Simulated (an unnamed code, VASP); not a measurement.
## Two plane-wave programs on MoS2

File INCAR:

```
SYSTEM = MoS2
ALGO     = Normal         ! electronic algorithm
EDIFF    = 1E-6           ! SCF threshold, eV
ENCUT    = 500            ! plane-wave cutoff, eV
GGA      = PE             ! functional
GGA_COMPAT= .False.      
ISIF     = 2              ! what is computed and relaxed
ISMEAR   = -1             ! smearing method
LASPH    = .True.         ! aspherical terms in the spheres
LCHARG   = .False.        ! write CHGCAR
LMAXMIX  = 4              ! l up to which the mixer works
LORBIT   = 11             ! projections on sites
LORBMOM  = .True.       
LREAL    = .False.        ! projectors in reciprocal space
LSORBIT  = .True.         ! spin-orbit coupling
LWAVE    = .False.        ! write WAVECAR
MAGMOM   = 0 0 0 0 0 0 0 0 0 ! initial moments
NBANDS   = 39             ! bands
NELM     = 200            ! most SCF steps
PREC     = Accurate       ! precision mode
SIGMA    = 0.02           ! smearing width, eV
```

Contents of KPOINTS:

```
k-points
0
Gamma
  10 10 10
  0 0 0
```

The input POSCAR:

```
MoS2
1.0
    1.5875903429      0.9165957119      6.1939280739
   -1.5875903429      0.9165957119      6.1939280739
    0.0000000000     -1.8331914237      6.1939280739
Mo S
1 2
Direct
    0.0000965174      0.0000965174      0.0000965174
    0.2497906778      0.2497906778      0.2497906778
    0.4171128049      0.4171128049      0.4171128049
```

Input for the unnamed code:

```yaml
crystal:
  lattice:
    - [1.5875903429, 0.9165957119, 6.1939280739]
    - [-1.5875903429, 0.9165957119, 6.1939280739]
    - [0.0, -1.8331914237, 6.1939280739]
  atoms:
    - { symbol: Mo, position: [9.65174e-05, 9.65174e-05, 9.65174e-05] }
    - { symbol: S, position: [0.2497906778, 0.2497906778, 0.2497906778] }
    - { symbol: S, position: [0.4171128049, 0.4171128049, 0.4171128049] }
kpoints:
  mp_grid: { grid: [10, 10, 10] }
  band_path:
    path:
      - [0.0, 0.0, 0.0]
      - [-0.5, -0.5, -0.5]
      - [-0.5, -0.1812659678, -0.8187340322]
      - [-0.1812659678, 0.1812659678, -0.5]
      - [0.0, 0.0, -0.5]
      - [0.0, 0.3406329839, -0.3406329839]
      - [-0.3406329839, 0.0, -0.6593670161]
      - [-0.5, 0.0, -0.5]
      - [-0.179687, 0.0, 0.179688]
      - [-0.163139371, 0.163139371, -0.5]
    npoints: 1
hamiltonian:
  xc: pbe
scf:
  occupations: { method: fermi_dirac, width: 0.02 }
  n_extra_bands: 8
magnetization:
  noncollinear: true
  spin_orbit: true
output:
  forces: true
  stress: true
  eigenvalues: true
  write_density: true
  write_potential: true
  elf: true
  volumetric_format: npy
```

Alike in both runs: task single point; functional PBE; k mesh 10 × 10 × 10; occupations fermi-dirac, width 0.02 eV; non-collinear spin, spin-orbit coupling.

```csv
,VASP,unnamed code
version,VASP 6.6.1,unnamed code
potentials or method,"VASP PAW PBE potentials, release 64 (Mo_sv, S)","plane waves, PAW"
plane-wave cutoff (eV),500,420
valence electrons in the cell,26,26
```

VASP gave:

* pressure (GPa): 2.3
* traceless stress, the component that is largest in VASP (GPa): 0.88
* rms of the force components (eV/Å): 0.047

Question: Estimate the unnamed code's values.

Answer: Pressure (GPa): 2.4; traceless stress, the component that is largest in VASP (GPa): 0.92; rms of the force components (eV/Å): 0.052.

Atom by atom the forces differ by 0.006 eV/Å (rms over components).

Run times:

|  | unnamed code | VASP |
| --- | --- | --- |
| wall time | 48 s | not given |
| run on | 2 threads | 1 core |
| processor | Arm Neoverse V1 | AMD EPYC 9R45 (Zen 5) |
| launch command | `dft run input.yaml --threads 2 --pin off --max-ram 2211MiB --backend cpu --events-out ev --progress --plain --runs-dir out` | `mpirun -np 1 vasp_ncl > vasp.out` |

Each run was timed once on a host shared with other jobs, which can slow it. A time includes anything else that the run computed. The unnamed code was a development build.
